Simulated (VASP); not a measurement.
# HfWS4: single point with PBE

The system is HfWS4.

```xyz
6
Lattice="6.3383 0.0000 0.0000 -3.1692 5.4891 0.0000 0.0000 0.0000 3.2345" Properties=species:S:1:pos:R:3 pbc="T T T"
Hf    3.1692    1.8297    0.0000
W     0.0000    0.0000    0.0000
S     0.0000    3.6594    0.0000
S     1.6450    4.6092    1.6173
S    -1.6450    4.6092    1.6173
S     0.0000    1.7599    1.6173
```

The cell was generated, and may not be a known phase.

```json
{
 "Program": "VASP 6.6.1",
 "Task": "single point",
 "Functional": "PBE",
 "Potentials or basis": "VASP PAW PBE potentials, release 64 (Hf_pv, W_sv, S)",
 "Cutoff": "520 eV",
 "k mesh": "6 × 6 × 4",
 "Occupations": "gaussian, width 0.1 eV",
 "Spin": "no spin polarisation",
 "Dipole correction": "no",
 "Further INCAR settings": "ALGO = Normal; EDIFF = 1e-07; NBANDS = 33"
}
```

| Item | Value |
| --- | --- |
| Pressure | -0.1 GPa |
| Largest force | 0.032 eV/Å |
| Band gap on the k mesh | zero (bands 24 and 25 overlap by 0.60 eV) |

Forces in eV/Å, atoms in the order of the input:
```
Hf   0.000  0.000  0.000
W    0.000  0.000  0.000
S    0.000  0.000  0.000
S   -0.028 -0.016  0.000
S    0.028 -0.016  0.000
S    0.000  0.032  0.000
```

Stress tensor (GPa, compression positive):
```
-0.03  0.00  0.00
 0.00 -0.03  0.00
 0.00  0.00 -0.19
```

Levels at points of the mesh, in eV from the Fermi level:
| k point | band 20 | band 21 | band 22 | band 23 | band 24 | band 25 | band 26 | band 27 | band 28 | band 29 |
| --- | --- | --- | --- | --- | --- | --- | --- | --- | --- | --- |
| (0.00, 0.00, 0.00) | -3.03 | -1.78 | -1.77 | -0.03 | -0.03 | 0.70 | 0.76 | 0.94 | 0.94 | 1.85 |
| (0.50, 0.00, 0.00) | -2.42 | -2.19 | -1.67 | -1.13 | -0.31 | 0.69 | 0.72 | 1.63 | 1.70 | 2.09 |
| (0.00, 0.00, 0.50) | -1.22 | -1.22 | -1.04 | -0.61 | -0.61 | 0.43 | 0.89 | 1.09 | 1.09 | 1.59 |
| (0.50, 0.00, 0.50) | -2.66 | -1.74 | -1.59 | -0.85 | -0.59 | -0.42 | 0.42 | 0.77 | 1.24 | 1.75 |

Wall time 91 s on 1 thread of Intel(R) Xeon(R) Platinum 8375C CPU @ 2.90GHz (Ice Lake), with other jobs on the host, peak memory 0.26 GiB.

Caveat: the k points lie up to 0.49 Å⁻¹ apart, too coarse for converged energies and pressures of a metal; spin-orbit coupling is left out, which moves the levels of the heavy elements.
